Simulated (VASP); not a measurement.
# Sc3PIr4 (Pmmm) in VASP: further runs, part 2 of 2

VASP 6.6.1.

**3. Single point, PBE (17.77 Å³/atom)**

This run uses another cell than the first one, of 17.77 Å³/atom.

Input file INCAR:

```
SYSTEM = Sc3PIr4
  PREC = Accurate
  ENCUT = 520
  EDIFF = 1E-6
  ISMEAR = 0
  SIGMA = 0.1
  LREAL = .False.
  LASPH = .True.
  NELM = 60
  ALGO = Normal
  ISIF = 2
  LWAVE = .False.
  LCHARG = .False.
  GGA = PE
  NBANDS = 47
```

Input file KPOINTS:

```
Automatic mesh
0
Gamma
  10 8 4
  0 0 0
```

Input file POSCAR:

```
Sc3PIr4
1.0
    3.2414209959      0.0000000000      0.0000000000
    0.0000000000      3.6412965520      0.0000000000
    0.0000000000      0.0000000000     12.0466402407
Sc P Ir
3 1 4
Direct
    0.5000000000      0.0000000000      0.7404500195
    0.5000000000      0.0000000000      0.0000000000
    0.5000000000      0.0000000000      0.2595499805
    0.0000000000      0.0000000000      0.5000000000
    0.0000000000      0.5000000000      0.6183752284
    0.0000000000      0.5000000000      0.8701198646
    0.0000000000      0.5000000000      0.1298801354
    0.0000000000      0.5000000000      0.3816247716
```

Potentials or basis: VASP PAW PBE potentials, release 64 (Sc_sv, P, Ir).

Started as:

```console
cat potpaw_PBE.64/Sc_sv/POTCAR potpaw_PBE.64/P/POTCAR potpaw_PBE.64/Ir/POTCAR > POTCAR
mpirun -np 1 vasp_std > vasp.out
```

OUTCAR:

```text
SYSTEM = Sc3PIr4
   PREC = Accurate
   ENCUT = 520
   EDIFF = 1E-6
   ISMEAR = 0
   LREAL = .False.
   LASPH = .True.
   NELM = 60
   ISIF = 2
   GGA = PE

 ion  position               nearest neighbor table
   1  0.500  0.000  0.740-   5 2.85   5 2.85   5 2.85   5 2.85   6 2.90   6 2.90   6 2.90   6 2.90
                             2 3.13
   2  0.500  0.000  0.000-   6 2.90   7 2.90   6 2.90   7 2.90   6 2.90   7 2.90   6 2.90   7 2.90
                             1 3.13   3 3.13
   3  0.500  0.000  0.260-   8 2.85   8 2.85   8 2.85   8 2.85   7 2.90   7 2.90   7 2.90   7 2.90
                             2 3.13
   4  0.000  0.000  0.500-   5 2.31   8 2.31   5 2.31   8 2.31
   5  0.000  0.500  0.618-   4 2.31   4 2.31   1 2.85   1 2.85   1 2.85   1 2.85   8 2.85   6 3.03

   6  0.000  0.500  0.870-   1 2.90   1 2.90   1 2.90   1 2.90   2 2.90   2 2.90   2 2.90   2 2.90
                             5 3.03   7 3.13
   7  0.000  0.500  0.130-   3 2.90   3 2.90   3 2.90   3 2.90   2 2.90   2 2.90   2 2.90   2 2.90
                             8 3.03   6 3.13
   8  0.000  0.500  0.382-   4 2.31   4 2.31   3 2.85   3 2.85   3 2.85   3 2.85   5 2.85   7 3.03

  LATTYP: Found a simple orthorhombic cell.
 ALAT       =     3.2414209959
 B/A-ratio  =     1.1233642765
[... 197 lines left out ...]
 cond. band min:       6.4665900501   @ k =   0.3000   0.2500   0.2500
 fundamental gap:      0.0031108297
 Fermi energy:         6.4636987290

 k-point     1 :       0.0000    0.0000    0.0000
  band No.  band energies     occupation
      1     -42.7936      2.00000
      2     -42.7897      2.00000
      3     -42.7492      2.00000
      4     -21.5939      2.00000
      5     -21.5015      2.00000
      6     -21.3512      2.00000
[... 1189 lines left out ...]
     46       8.6204      0.00000
     47       9.2655      0.00000

 [... further k-points ...]
[... 5 lines left out ...]
  --------------------------------------------------------------------------------------
  -------------------------------------------------------------------------------------
  Total       -6.9485487     -6.8202086     -6.7150627     -0.0000000      0.0000000      0.0000000
  in kB      -78.2973846    -76.8512276    -75.6664262     -0.0000000      0.0000000      0.0000000
  external PRESSURE =     -76.9383462 kB  Pullay stress =       0.0000000 kB

 VOLUME and BASIS-vectors are now :
 -----------------------------------------------------------------------------
  energy-cutoff  :      520.00
  volume of cell :      142.19
      direct lattice vectors                 reciprocal lattice vectors
     3.241420996  0.000000000  0.000000000     0.308506671  0.000000000  0.000000000
     0.000000000  3.641296552  0.000000000     0.000000000  0.274627454  0.000000000
     0.000000000  0.000000000 12.046640241     0.000000000  0.000000000  0.083010697

 POSITION                                       TOTAL-FORCE (eV/Angst)
 -----------------------------------------------------------------------------------
      1.62071      0.00000      8.91994         0.000000      0.000000     -0.018154
      1.62071      0.00000      0.00000         0.000000      0.000000      0.000000
      1.62071      0.00000      3.12671         0.000000      0.000000      0.018154
      0.00000      0.00000      6.02332         0.000000      0.000000      0.000000
      0.00000      1.82065      7.44934        -0.000000      0.000000      0.049365
      0.00000      1.82065     10.48202         0.000000      0.000000      0.001139
      0.00000      1.82065      1.56462        -0.000000      0.000000     -0.001139
      0.00000      1.82065      4.59730         0.000000      0.000000     -0.049365
 -----------------------------------------------------------------------------------
    total drift:                                0.000000      0.000000     -0.000000

  FREE ENERGIE OF THE ION-ELECTRON SYSTEM (eV)
  ---------------------------------------------------
  free  energy   TOTEN  =       -65.4513978247 eV

  energy  without entropy=      -65.4325834595  energy(sigma->0) =      -65.44199064
```

OSZICAR:

```text
N       E                     dE             d eps       ncg     rms          rms(c)
DAV:   1     0.109773977687E+04    0.10977E+04   -0.32745E+04  8524   0.165E+03
DAV:   2     0.642389016176E+02   -0.10335E+04   -0.10141E+04  8916   0.588E+02
DAV:   3    -0.586534723556E+02   -0.12289E+03   -0.11452E+03 13692   0.205E+02
DAV:   4    -0.698241206582E+02   -0.11171E+02   -0.10682E+02 14000   0.705E+01
DAV:   5    -0.702139892316E+02   -0.38987E+00   -0.38483E+00 13728   0.133E+01    0.221E+01
DAV:   6    -0.666985861174E+02    0.35154E+01   -0.13161E+01 13818   0.307E+01    0.110E+01
DAV:   7    -0.673321716841E+02   -0.63359E+00   -0.19369E+01 14992   0.310E+01    0.858E+00
DAV:   8    -0.654588362026E+02    0.18733E+01   -0.81770E+00 14936   0.187E+01    0.265E+00
DAV:   9    -0.654674951470E+02   -0.86589E-02   -0.65921E-01 12726   0.515E+00    0.187E+00
DAV:  10    -0.654616401287E+02    0.58550E-02   -0.85393E-02 13448   0.245E+00    0.121E+00
DAV:  11    -0.654528995042E+02    0.87406E-02   -0.40330E-02 14436   0.122E+00    0.441E-01
DAV:  12    -0.654514672329E+02    0.14323E-02   -0.71065E-03 14648   0.675E-01    0.189E-01
DAV:  13    -0.654514106280E+02    0.56605E-04   -0.73754E-04 13896   0.235E-01    0.120E-01
DAV:  14    -0.654513994577E+02    0.11170E-04   -0.26247E-04 14017   0.105E-01    0.279E-02
DAV:  15    -0.654513982667E+02    0.11910E-05   -0.35347E-05 13073   0.429E-02    0.882E-03
DAV:  16    -0.654513978247E+02    0.44193E-06   -0.13293E-06  7179   0.985E-03
   1 F= -.65451398E+02 E0= -.65441991E+02  d E =-.188144E-01
```

stdout:

```text
POSCAR found type information on POSCAR ScP Ir
 POSCAR found :  3 types and       8 ions
 scaLAPACK will be used
 LDA part: xc-table for (Slater+PW92), standard interpolation
 POSCAR, INCAR and KPOINTS ok, starting setup
 FFT: planning ... GRIDC
 FFT: planning ... GRID_SOFT
 FFT: planning ... GRID
 WAVECAR not read
 entering main loop
```

It took 6.4 min on 1 thread of Intel Xeon 6975P-C (Granite Rapids), shared host; peak memory 0.59 GiB.

Results:

| Quantity | Value |
| --- | --- |
| Free energy | -65.4514 eV |
| Pressure | -7.7 GPa |
| Largest force | 0.049 eV/Å |
| Band gap on the k mesh | zero (bands 37 and 38 overlap by 1.67 eV) |

Forces in eV/Å, atoms in the order of the input:
```
Sc   0.000  0.000 -0.018
Sc   0.000  0.000  0.000
Sc   0.000  0.000  0.018
P    0.000  0.000  0.000
Ir   0.000  0.000  0.049
Ir   0.000  0.000  0.001
Ir   0.000  0.000 -0.001
Ir   0.000  0.000 -0.049
```

Levels at points of the mesh, in eV from the Fermi level:
| k point | band 34 | band 35 | band 36 | band 37 | band 38 | band 39 | band 40 | band 41 |
| --- | --- | --- | --- | --- | --- | --- | --- | --- |
| (0.00, 0.00, 0.00) | -1.30 | -0.99 | -0.67 | 1.04 | 1.06 | 1.14 | 1.19 | 1.31 |
| (0.50, 0.00, 0.00) | -0.67 | -0.31 | 0.36 | 0.72 | 0.73 | 0.82 | 0.91 | 1.12 |
| (0.00, 0.50, 0.00) | -1.16 | -1.11 | -0.65 | -0.56 | -0.42 | 0.22 | 0.38 | 0.73 |
| (0.50, 0.50, 0.00) | -0.54 | -0.42 | -0.28 | -0.14 | 0.10 | 0.12 | 0.41 | 0.43 |
| (0.00, 0.00, 0.50) | -1.02 | -0.93 | -0.85 | 0.87 | 0.97 | 1.03 | 1.14 | 1.63 |
| (0.50, 0.00, 0.50) | -0.65 | 0.13 | 0.58 | 0.79 | 0.82 | 0.82 | 0.91 | 1.30 |
| (0.00, 0.50, 0.50) | -0.94 | -0.88 | -0.82 | -0.82 | -0.63 | -0.55 | 0.02 | 0.89 |
| (0.50, 0.50, 0.50) | -0.60 | -0.41 | -0.36 | 0.10 | 0.13 | 0.19 | 0.20 | 0.46 |

Caveat: the cell stands under tension; spin-orbit coupling is left out, which moves the levels of the heavy elements.
